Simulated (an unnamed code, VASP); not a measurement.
## MgSnO4 in VASP and in the unnamed code

```xyz
6
Lattice="3.6268 0.0000 0.0000 -1.8134 3.1409 0.0000 0.0000 0.0000 5.9015" Properties=species:S:1:pos:R:3 pbc="T T T"
Mg    0.0000    0.0000    2.9508
Sn    0.0000    0.0000    0.0000
O     1.8134    1.0470    1.5166
O     0.0000    2.0939    4.3849
O     0.0000    2.0939    1.5166
O     1.8134    1.0470    4.3849
```

Change from the starting cell: species swapped into the MgAlB4 type (P6/mmm, No. 191).

Alike in both runs: functional PBE; k mesh 12 × 12 × 6; occupations gaussian, width 0.1 eV; no spin polarisation.

The unnamed code relaxed the structure, and its values are those at the end. VASP's run is a single point on that final structure, the one shown.

```csv
,VASP,unnamed code
version,VASP 6.6.1,unnamed code
potentials or method,"VASP PAW PBE potentials, release 64 (Mg, Sn_d, O)","scalar-relativistic, plane waves, PAW"
plane-wave cutoff (eV),520,420
valence electrons in the cell,40,48
```

```csv
,VASP,unnamed code,unnamed code less VASP
gap on the k mesh at the Fermi level (eV),none,none,-
pressure (GPa),-0.3,0.0,+0.30
rms of the force components (eV/Å),0.008,0.000,-0.0084
```

A gap of «none» marks a metal or a gap that the smearing closes. With one functional, cell and mesh, what is left measures potentials, basis and numerics. VASP's potentials hold 40 valence electrons a cell and the unnamed code's 48, so a difference there can come from the potentials and not from the codes.

How long it took:

- unnamed code: 175 s of wall time on 1 thread of an Intel Xeon at 2.5 GHz (Skylake/Cascade Lake), started by `dft run input.yaml --threads 1 --pin off --max-ram 2560MiB --backend cpu --events-out ev --progress --plain --runs-dir out`.

Each time is that of a single run on a host shared with other jobs, which can slow it. The unnamed code's time covers its whole relaxation, of 8 steps. The unnamed code was a development build. These times show the scale of the cost.
